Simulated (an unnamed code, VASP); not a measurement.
**One calculation of PtSe2, two programs**

INCAR

```
SYSTEM = PtSe2
PREC = Accurate
ENCUT = 400
EDIFF = 1E-6
ISMEAR = 0
SIGMA = 0.04
LREAL = .FALSE.
LASPH = .TRUE.
NELM = 120
ALGO = Normal
ISIF = 2
LWAVE = .FALSE.
LCHARG = .FALSE.
LDIPOL = .TRUE.
IDIPOL = 3
DIPOL = 0.5 0.5 0.399
GGA = PE
IVDW = 12
NBANDS = 18
GGA_COMPAT = .FALSE.
NELMDL = -8
```

KPOINTS

```
regular mesh
0
G
  12 12 1
  0 0 0
```

The input POSCAR:

```
PtSe2
1.0
    3.5708955070      0.0000000000      0.0000000000
   -1.7854477535      3.0924862233      0.0000000000
    0.0000000000      0.0000000000     22.2200000000
Se Pt
2 1
Direct
    0.3333333333      0.6666666667      0.3357057656
    0.6666666667      0.3333333333      0.4621232844
    0.0000000000      0.0000000000      0.3991245047
```

Input for the unnamed code:

```yaml
crystal:
  lattice:
    - [3.570895507, 0.0, 0.0]
    - [-1.7854477535, 3.0924862233, 0.0]
    - [0.0, 0.0, 22.22]
  atoms:
    - { symbol: Se, position: [0.3333333333, 0.6666666667, 0.3357057656] }
    - { symbol: Pt, position: [0.0, 0.0, 0.3991245047] }
    - { symbol: Se, position: [0.6666666667, 0.3333333333, 0.4621232844] }
basis:
  ecutwfc: 420
kpoints:
  mp_grid: { grid: [12, 12, 1] }
hamiltonian:
  xc: pbe
  dispersion: d3bj
  pseudopotentials: { kind: paw, paw: { folder: soft_1 } }
scf:
  occupations: { method: gaussian, width: 0.04 }
  n_extra_bands: 7
  max_iter: 160
output:
  forces: true
  eigenvalues: true
  write_density: true
  write_potential: true
  elf: true
  volumetric_format: npy
efield:
  axis: 3
  dipole_correction: true
```

Alike in both runs: task single point; functional PBE; dispersion D3(BJ); k mesh 12 × 12 × 1; occupations gaussian, width 0.04 eV; no spin polarisation.

```csv
,VASP,unnamed code
version,VASP 6.6.1,unnamed code
potentials or method,"VASP PAW PBE potentials, release 64 (Se, Pt), cutoff 400 eV","scalar-relativistic, plane waves, PAW"
valence electrons in the cell,22,50
```

|  | VASP | unnamed code | unnamed code less VASP |
| --- | --- | --- | --- |
| gap on the k mesh at the Fermi level (eV) | 1.06 | 1.06 | +0.006 |
| least direct gap on the mesh (eV) | 1.47 | 1.47 | +0.004 |
| rms of the force components (eV/Å) | 0.032 | 0.032 | -0.0001 |

VASP's potentials hold 22 valence electrons a cell and the unnamed code's 50, so a difference there can come from the potentials and not from the codes.

Spin-orbit coupling is off throughout.

Cost of the runs:

- unnamed code: 10 s of wall time on 2 threads of an Intel Xeon Platinum 8259CL (Skylake/Cascade Lake), started by `dft run input.yaml --threads 2 --pin off --max-ram 5120MiB --backend cpu --events-out ev --progress --plain --runs-dir out`.

Each time is that of a single run on a host shared with other jobs, which can slow it. A time includes anything else that the run computed. The unnamed code was a development build.
